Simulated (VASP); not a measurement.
A run of VASP 6.6.1:

File INCAR:

```
ALGO     = Normal         # electronic algorithm
DIPOL    = 0.5 0.5 0.302
EDIFF    = 1E-6           # SCF threshold, eV
ENCUT    = 400            # plane-wave cutoff, eV
GGA      = PE             # functional
GGA_COMPAT= F            
IDIPOL   = 3            
ISIF     = 2              # what is computed and relaxed
ISMEAR   = -1             # smearing method
LASPH    = T              # aspherical terms in the spheres
LCHARG   = F              # write CHGCAR
LDIPOL   = T            
LREAL    = F              # projectors in reciprocal space
LWAVE    = F              # write WAVECAR
NBANDS   = 19             # bands
NELM     = 120            # most SCF steps
NELMDL   = -8           
PREC     = Accurate       # precision mode
SIGMA    = 0.02           # smearing width, eV
```

Contents of KPOINTS:

```
k-points
0
Gamma
  6 6 1
```

File POSCAR:

```
CrSeS
1.0
    3.1546729291      0.0000000000      0.0000000000
   -1.5773364646      2.7320268972      0.0000000000
    0.0000000000      0.0000000000     29.8097977360
Cr S Se
1 1 1
Direct
    0.0000000000      0.0000000000      0.3046117830
    0.3333333333      0.6666666667      0.3508380494
    0.6666666667      0.3333333333      0.2502926433
```

Potentials or basis: VASP PAW PBE potentials, release 64 (Cr_pv, S, Se).

Launch:

```sh
$ cat potpaw_PBE.64/Cr_pv/POTCAR potpaw_PBE.64/S/POTCAR potpaw_PBE.64/Se/POTCAR > POTCAR
$ mpirun -np 1 vasp_std > vasp.out
```

Hardware: 1 thread of Intel(R) Xeon(R) 6975P-C (Granite Rapids) (shared host).

Estimate the wall time of this run.

Run time: 31 s on 1 thread of Intel(R) Xeon(R) 6975P-C (Granite Rapids) (shared host), peak memory 0.32 GiB. Counts: scf iterations 30, k points 7.
